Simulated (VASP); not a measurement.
# CdSe (F-43m) in VASP: a series of runs

The runs below take CdSe through single point, with PBE0, HSE06.

Everything below comes from runs of VASP 6.6.1. Logs are shortened: lines on timing, memory, paths and dates and some standing lists are left out, and cuts for length are marked.

**1. The cell of the first run**

The structure is cubic, space group F-43m (No. 216). Conventional cell: a = 6.136 Å, b = 6.136 Å, c = 6.136 Å, α = 90.00°, β = 90.00°, γ = 90.00°. Cd (site symmetry -43m) has 4 Se at 2.66 Å within 3.5 Å. Se (site symmetry -43m) has 4 Cd at 2.66 Å within 3.5 Å.

**2. Single point, PBE0**

POSCAR reads:

```
CdSe
1.0
    0.0000000000      3.0677809654      3.0677809654
    3.0677809654      0.0000000000      3.0677809654
    3.0677809654      3.0677809654      0.0000000000
Cd Se
1 1
Direct
    0.0000000000      0.0000000000      0.0000000000
    0.2500000000      0.2500000000      0.2500000000
```

INCAR.step1 reads:

```
SYSTEM = CdSe
PREC = Accurate
ENCUT = 520
EDIFF = 1E-5
ISMEAR = 0
SIGMA = 0.01
LREAL = .False.
LASPH = .True.
NELM = 80
ALGO = Normal
ISIF = 2
LWAVE = .True.
GGA = PE
NBANDS = 16
```

INCAR.step2 reads:

```
SYSTEM = CdSe
PREC = Accurate
ENCUT = 520
EDIFF = 1E-7
ISMEAR = 0
SIGMA = 0.01
LREAL = .False.
LASPH = .True.
NELM = 80
ALGO = Normal
ISIF = 2
LWAVE = .False.
LCHARG = .True.
GGA = PE
LHFCALC = .True.
AEXX = 0.25
PRECFOCK = Normal
LELF = .True.
LVHAR = .True.
ISTART = 1
NBANDS = 16
```

KPOINTS reads:

```
regular mesh
0
Gamma
  6 6 6
  0 0 0
```

Potentials or basis: VASP PAW PBE potentials, release 64 (Cd, Se).

Started as:

```sh
$ cat potpaw_PBE.64/Cd/POTCAR potpaw_PBE.64/Se/POTCAR > POTCAR
$ cp INCAR.step1 INCAR
$ mpirun -np 1 vasp_std > vasp.out
$ cp INCAR.step2 INCAR
$ mpirun -np 1 vasp_std > vasp.out
```

OUTCAR:

```text
SYSTEM = CdSe
   PREC = Accurate
   ENCUT = 520
   EDIFF = 1E-7
   ISMEAR = 0
   LREAL = .False.
   LASPH = .True.
   NELM = 80
   ISIF = 2
   GGA = PE
   LHFCALC = .True.
   AEXX = 0.25
   PRECFOCK = Normal
   ISTART = 1

 ion  position               nearest neighbor table
   1  0.000  0.000  0.000-   2 2.66   2 2.66   2 2.66   2 2.66
   2  0.250  0.250  0.250-   1 2.66   1 2.66   1 2.66   1 2.66

  LATTYP: Found a face centered cubic cell.
 ALAT       =     6.1355619308

  Lattice vectors:

 A1 = (   0.0000000000,   3.0677809654,   3.0677809654)
 A2 = (   3.0677809654,   0.0000000000,   3.0677809654)
 A3 = (   3.0677809654,   3.0677809654,   0.0000000000)

Analysis of symmetry for initial positions (statically):
=====================================================================
 Subroutine PRICEL returns:
 Original cell was already a primitive cell.

 Routine SETGRP: Setting up the symmetry group for a
 face centered cubic supercell.

 Subroutine GETGRP returns: Found 24 space group operations
 (whereof 24 operations were pure point group operations)
 out of a pool of 48 trial point group operations.

The static configuration has the point symmetry T_d .

Analysis of symmetry for dynamics (positions and initial velocities):
=====================================================================
 Subroutine PRICEL returns:
 Original cell was already a primitive cell.

 Routine SETGRP: Setting up the symmetry group for a
 face centered cubic supercell.

 Subroutine GETGRP returns: Found 24 space group operations
 (whereof 24 operations were pure point group operations)
 out of a pool of 48 trial point group operations.

The dynamic configuration has the point symmetry T_d .

 Subroutine INISYM returns: Found 24 space group operations
 (whereof 24 operations are pure point group operations),
 and found     1 'primitive' translations

----------------------------------------------------------------------------------------

                                     Primitive cell

  volume of cell :      57.7435

  direct lattice vectors                    reciprocal lattice vectors
     0.000000000  3.067780965  3.067780965    -0.162984257  0.162984257  0.162984257
     3.067780965  0.000000000  3.067780965     0.162984257 -0.162984257  0.162984257
     3.067780965  3.067780965  0.000000000     0.162984257  0.162984257 -0.162984257

  length of vectors
     4.338497448  4.338497448  4.338497448     0.282297013  0.282297013  0.282297013

  position of ions in fractional coordinates (direct lattice)
     0.000000000  0.000000000  0.000000000
     0.250000000  0.250000000  0.250000000

  ion indices of the primitive-cell ions
   primitive index   ion index
                 1           1
                 2           2

----------------------------------------------------------------------------------------

 KPOINTS: regular mesh

Automatic generation of k-mesh.
 Grid dimensions read from file:
 generate k-points for:    6    6    6

 Generating k-lattice:

  Cartesian coordinates                     Fractional coordinates (reciprocal lattice)
    -0.027164043  0.027164043  0.027164043     0.166666667  0.000000000  0.000000000
     0.027164043 -0.027164043  0.027164043     0.000000000  0.166666667  0.000000000
     0.027164043  0.027164043 -0.027164043     0.000000000  0.000000000  0.166666667

  Length of vectors
     0.047049502  0.047049502  0.047049502

  Shift w.r.t. Gamma in fractional coordinates (k-lattice)
     0.000000000  0.000000000  0.000000000

 Subroutine IBZKPT returns following result:
 ===========================================

 Found     16 irreducible k-points:

 Following reciprocal coordinates:
            Coordinates               Weight
  0.000000  0.000000  0.000000      1.000000
  0.166667  0.000000  0.000000      8.000000
  0.333333  0.000000  0.000000      8.000000
  0.500000  0.000000  0.000000      4.000000
  0.166667  0.166667  0.000000      6.000000
  0.333333  0.166667  0.000000     24.000000
[... 8 lines left out ...]
 -0.333333  0.333333  0.166667     24.000000
 -0.333333  0.500000  0.166667     12.000000
   k-points           NKPTS =     16   k-points in BZ     NKDIM =    216   number of bands    NBANDS=     16
   number of dos      NEDOS =    301   number of ions     NIONS =      2
   total plane-waves  NPLWV =  32768
   dimension x,y,z NGX =    32 NGY =   32 NGZ =   32
   dimension x,y,z NGXF=    64 NGYF=   64 NGZF=   64
   ions per type =               1   1
   NGX,Y,Z   is equivalent  to a cutoff of  12.26, 12.26, 12.26 a.u.
   NGXF,Y,Z  is equivalent  to a cutoff of  24.52, 24.52, 24.52 a.u.
 SYSTEM =  CdSe
   PREC   = accura    normal or accurate (medium, high low for compatibility)
   ISTART =      1    job   : 0-new  1-cont  2-samecut
   ICHARG =      0    charge: 1-file 2-atom 10-const
   ISPIN  =      1    spin polarized calculation?
   LNONCOLLINEAR =      F non collinear calculations
   LSORBIT =      F    spin-orbit coupling
   LASPH  =      T    aspherical Exc in radial PAW
   ENCUT  =  520.0 eV  38.22 Ry    6.18 a.u.   8.07  8.07  8.07*2*pi/ulx,y,z
   NELM   =     80;   NELMIN=  2; NELMDL=  0     # of ELM steps
   EDIFF  = 0.1E-06   stopping-criterion for ELM
   LREAL  =      F    real-space projection
   EDIFFG = 0.1E-05   stopping-criterion for IOM
   NSW    =      0    number of steps for IOM
   IBRION =     -1    ionic relax: 0-MD 1-quasi-New 2-CG
   NFREE  =      0    steps in history (QN), initial steepest desc. (CG)
   ISIF   =      2    stress and relaxation
   ISYM   =      3    0-nonsym 1-usesym 2-fastsym
   POTIM  = 0.5000    time-step for ionic-motion
   TEBEG  =    0.0;   TEEND  =   0.0 temperature during run
   PSTRESS=    0.0 pullay stress
   NELECT =      18.0000    total number of electrons
   NUPDOWN=      -1.0000    fix difference up-down
   EMIN   =  10.00;   EMAX   =-10.00  energy-range for DOS
   EFERMI =   0.00;   METHOD = LEGACY
   ISMEAR =     0;   SIGMA  =   0.01  broadening in eV -4-tet -1-fermi 0-gaus
   EFERMI_NEDOS =   21; number of points for ismear=-14 and -15
   IALGO  =     38    algorithm
   IMIX   =      1    mixing-type and parameters
     AMIX     =   0.40;   BMIX     =  1.00
     AMIX_MAG =   1.60;   BMIX_MAG =  1.00
  volume/ion in A,a.u.               =      28.87       194.84
  Fermi-wavevector in a.u.,A,eV,Ry     =   1.110021  2.097636 16.764382  1.232147
  Thomas-Fermi vector in A             =   2.246568
   LORBIT       =      0    0 simple, 1 ext, 2 COOP (PROOUT), +10 PAW based schemes
   GGA     = PE    functional components
   LHFCALC =     T    Hartree Fock is set to
   PRECFOCK=normal    Normal, Fast or Accurate (Low or Medium for compatibility)
   ENCUT4O =  -1.0   cutoff for four orbital integrals eV
   NKREDX  =     1    reduce k-point grid by
   NKREDY  =     1    reduce k-point grid by
   NKREDZ  =     1    reduce k-point grid by
   AEXX    =    0.2500 exact exchange contribution
   HFSCREEN=    0.0000 screening length (either q_TF or 0.3 A-1)
   HFSCREENC=   0.0000 screening length for correlation (either q_TF or 0.3 A-1)
   ENCUTFOCK=  -1.0 apply spherical cutoff to Coloumb kernel
   IVDW    =     0    specifies the selected vdW correction
   LEPSILON=     F    determine dielectric tensor
   LRPA    =     F    only Hartree local field effects (RPA)
 non-spin polarized calculation
 Gauss-broadening in eV      SIGMA  =   0.01
  energy-cutoff  :      520.00
  volume of cell :       57.74
 maximum number of plane-waves:      1588
  NGX = 28; NGY = 28; NGZ = 28

 number of electron      18.0000008 magnetization

 Free energy of the ion-electron system (eV)
  ---------------------------------------------------
  ext. energy  EPLUGINS =         0.00000000
  ---------------------------------------------------
  free energy    TOTEN  =        -7.39607266 eV

  energy without entropy =       -7.39607266  energy(sigma->0) =       -7.39607266

 E-fermi :  -0.1000     XC(G=0):  -6.9268

 val. band max:       -0.2074002270   @ k =   0.0000   0.0000   0.0000
 cond. band min:       1.9023605443   @ k =   0.0000   0.0000   0.0000
 fundamental gap:      2.1097607713
 Fermi energy:        -0.1000009060

 k-point     1 :       0.0000    0.0000    0.0000
  band No.  band energies     occupation
      1     -13.8372      2.00000
      2      -9.3331      2.00000
      3      -9.3331      2.00000
      4      -9.3331      2.00000
      5      -8.9833      2.00000
      6      -8.9833      2.00000
[... 8 lines left out ...]
     15      12.7115      0.00000
     16      12.7115      0.00000

 k-point     2 :       0.1667    0.0000    0.0000
  band No.  band energies     occupation
      1     -13.7417      2.00000
      2      -9.3067      2.00000
      3      -9.3067      2.00000
      4      -9.2371      2.00000
      5      -8.9843      2.00000
      6      -8.9843      2.00000
[... 8 lines left out ...]
     15      11.6732      0.00000
     16      12.0611      0.00000

 k-point     3 :       0.3333    0.0000    0.0000
  band No.  band energies     occupation
      1     -13.5496      2.00000
      2      -9.2621      2.00000
      3      -9.2621      2.00000
      4      -8.9757      2.00000
      5      -8.9757      2.00000
      6      -8.9301      2.00000
[... 8 lines left out ...]
     15      12.1524      0.00000
     16      12.1524      0.00000

 k-point     4 :       0.5000    0.0000    0.0000
  band No.  band energies     occupation
      1     -13.4539      2.00000
      2      -9.2456      2.00000
      3      -9.2456      2.00000
      4      -8.9646      2.00000
      5      -8.9646      2.00000
      6      -8.6709      2.00000
[... 8 lines left out ...]
     15      13.8412      0.00000
     16      13.8412      0.00000

 k-point     5 :       0.1667    0.1667    0.0000
  band No.  band energies     occupation
      1     -13.7103      2.00000
      2      -9.2795      2.00000
      3      -9.2795      2.00000
      4      -9.2442      2.00000
      5      -8.9977      2.00000
      6      -8.9708      2.00000
[... 8 lines left out ...]
     15      12.9665      0.00000
     16      13.3660      0.00000

 k-point     6 :       0.3333    0.1667    0.0000
  band No.  band energies     occupation
      1     -13.5513      2.00000
      2      -9.2462      2.00000
      3      -9.2281      2.00000
      4      -9.0687      2.00000
      5      -8.9602      2.00000
      6      -8.9413      2.00000
[... 8 lines left out ...]
     15      13.1440      0.00000
     16      13.3755      0.00000
[... 115 lines left out ...]
 k-point    13 :       0.5000    0.5000    0.0000
  band No.  band energies     occupation
      1     -13.3349      2.00000
      2      -9.1348      2.00000
      3      -9.0973      2.00000
      4      -9.0973      2.00000
      5      -8.9329      2.00000
      6      -8.5888      2.00000
[... 8 lines left out ...]
     15      14.1313      0.00000
     16      15.0549      0.00000

 k-point    14 :       0.5000    0.3333    0.1667
  band No.  band energies     occupation
      1     -13.4268      2.00000
      2      -9.1992      2.00000
      3      -9.1882      2.00000
      4      -9.0413      2.00000
      5      -8.9609      2.00000
      6      -8.7130      2.00000
[... 8 lines left out ...]
     15      13.7963      0.00000
     16      14.8422      0.00000

 k-point    15 :      -0.3333    0.3333    0.1667
  band No.  band energies     occupation
      1     -13.3656      2.00000
      2      -9.1906      2.00000
      3      -9.1662      2.00000
      4      -9.0139      2.00000
      5      -8.9740      2.00000
      6      -8.5316      2.00000
[... 8 lines left out ...]
     15      13.5081      0.00000
     16      14.7516      0.00000

 k-point    16 :      -0.3333    0.5000    0.1667
  band No.  band energies     occupation
      1     -13.3358      2.00000
      2      -9.1512      2.00000
      3      -9.1471      2.00000
      4      -9.0438      2.00000
      5      -8.9595      2.00000
      6      -8.5026      2.00000
[... 8 lines left out ...]
     15      14.4435      0.00000
     16      14.6932      0.00000

------------------------ aborting loop because EDIFF is reached ----------------------------------------

  FORCE on cell =-STRESS in cart. coord.  units (eV):
  Direction    XX          YY          ZZ          XY          YZ          ZX
  --------------------------------------------------------------------------------------
  -------------------------------------------------------------------------------------
  Total        0.0831879      0.0831879      0.0831879      0.0000000     -0.0000000      0.0000000
  in kB        2.3081687      2.3081687      2.3081687      0.0000000     -0.0000000      0.0000000
  external PRESSURE =       2.3081687 kB  Pullay stress =       0.0000000 kB

 VOLUME and BASIS-vectors are now :
 -----------------------------------------------------------------------------
  energy-cutoff  :      520.00
  volume of cell :       57.74
      direct lattice vectors                 reciprocal lattice vectors
     0.000000000  3.067780965  3.067780965    -0.162984257  0.162984257  0.162984257
     3.067780965  0.000000000  3.067780965     0.162984257 -0.162984257  0.162984257
     3.067780965  3.067780965  0.000000000     0.162984257  0.162984257 -0.162984257

 POSITION                                       TOTAL-FORCE (eV/Angst)
 -----------------------------------------------------------------------------------
      0.00000      0.00000      0.00000        -0.000000     -0.000000     -0.000000
      1.53389      1.53389      1.53389         0.000000      0.000000      0.000000
 -----------------------------------------------------------------------------------
    total drift:                                0.000015      0.000017      0.000011

  FREE ENERGIE OF THE ION-ELECTRON SYSTEM (eV)
  ---------------------------------------------------
  free  energy   TOTEN  =        -7.3960726604 eV

  energy  without entropy=       -7.3960726604  energy(sigma->0) =       -7.39607266
```

Wall time 51 min (1 thread of Intel Xeon 6975P-C (Granite Rapids), shared host); peak memory 0.21 GiB.

What came out:

```
Free energy            : -7.3961 eV
Pressure               : 0.2 GPa
Band gap on the k mesh : 2.11 eV
```

Levels at points of the mesh, in eV from the valence-band top:
| k point | band 5 | band 6 | band 7 | band 8 | band 9 | band 10 | band 11 | band 12 | band 13 | band 14 |
| --- | --- | --- | --- | --- | --- | --- | --- | --- | --- | --- |
| (0.00, 0.00, 0.00) | -8.78 | -8.78 | 0.00 | 0.00 | 0.00 | 2.11 | 7.68 | 7.68 | 7.68 | 11.59 |
| (0.50, 0.00, 0.00) | -8.76 | -8.46 | -4.59 | -0.78 | -0.78 | 4.02 | 8.17 | 8.17 | 9.12 | 11.81 |
| (0.50, 0.50, 0.00) | -8.73 | -8.38 | -4.29 | -1.93 | -1.93 | 4.66 | 5.42 | 10.91 | 12.16 | 12.16 |

Caveat: the structure was generated, so it needn't be the stable form of CdSe; the PAW data sets were made with another functional, which shifts forces and pressure a little.

**3. Single point, HSE06**

POSCAR is that of step 2.

INCAR.step1 reads:

```
PREC     = Accurate       # precision mode
ENCUT    = 520            # plane-wave cutoff, eV
EDIFF    = 1E-5           # SCF threshold, eV
ISMEAR   = 0              # smearing method
SIGMA    = 0.01           # smearing width, eV
LREAL    = False          # projectors in reciprocal space
LASPH    = True           # aspherical terms in the spheres
NELM     = 100            # most SCF steps
ALGO     = Normal         # electronic algorithm
ISIF     = 2              # what is computed and relaxed
LWAVE    = True           # write WAVECAR
LCHARG   = False          # write CHGCAR
NBANDS   = 16             # bands
GGA      = PE             # functional
```

INCAR.step2 reads:

```
PREC     = Accurate       # precision mode
ENCUT    = 520            # plane-wave cutoff, eV
EDIFF    = 1E-6           # SCF threshold, eV
ISMEAR   = 0              # smearing method
SIGMA    = 0.01           # smearing width, eV
LREAL    = False          # projectors in reciprocal space
LASPH    = True           # aspherical terms in the spheres
NELM     = 100            # most SCF steps
ALGO     = Normal         # electronic algorithm
ISIF     = 2              # what is computed and relaxed
LWAVE    = False          # write WAVECAR
LCHARG   = False          # write CHGCAR
GGA      = PE             # functional
LHFCALC  = True           # exact exchange
HFSCREEN = 0.2079         # screening, 1/A
PRECFOCK = Normal       
NBANDS   = 16             # bands
ISTART   = 1
```

KPOINTS reads:

```
Automatic mesh
0
Gamma
  6 6 6
```

Potentials or basis: VASP PAW PBE potentials, release 64 (Cd, Se).

Started as:

```sh
$ cat potpaw_PBE.64/Cd/POTCAR potpaw_PBE.64/Se/POTCAR > POTCAR
$ cp INCAR.step1 INCAR
$ mpirun -np 1 vasp_std > vasp.out
$ cp INCAR.step2 INCAR
$ mpirun -np 1 vasp_std > vasp.out
```

Run time: 45 min. Hardware: 1 thread of Oxide Virtual Turin-like, shared host; peak memory 0.28 GiB.

Results (log left out):

- Free energy: -6.8468 eV
- Pressure: 0.4 GPa
- Band gap on the k mesh: 1.49 eV

Levels at points of the mesh, in eV from the valence-band top:
| k point | band 6 | band 7 | band 8 | band 9 | band 10 | band 11 | band 12 | band 13 |
| --- | --- | --- | --- | --- | --- | --- | --- | --- |
| (0.00, 0.00, 0.00) | -8.71 | 0.00 | 0.00 | 0.00 | 1.49 | 6.98 | 6.98 | 6.98 |
| (0.50, 0.00, 0.00) | -8.40 | -4.51 | -0.76 | -0.76 | 3.34 | 7.46 | 7.46 | 8.42 |
| (0.50, 0.50, 0.00) | -8.31 | -4.22 | -1.89 | -1.89 | 4.00 | 4.72 | 10.20 | 11.43 |

Caveat: the structure was generated, so it needn't be the stable form of CdSe; the PAW data sets were made with another functional, which shifts forces and pressure a little.
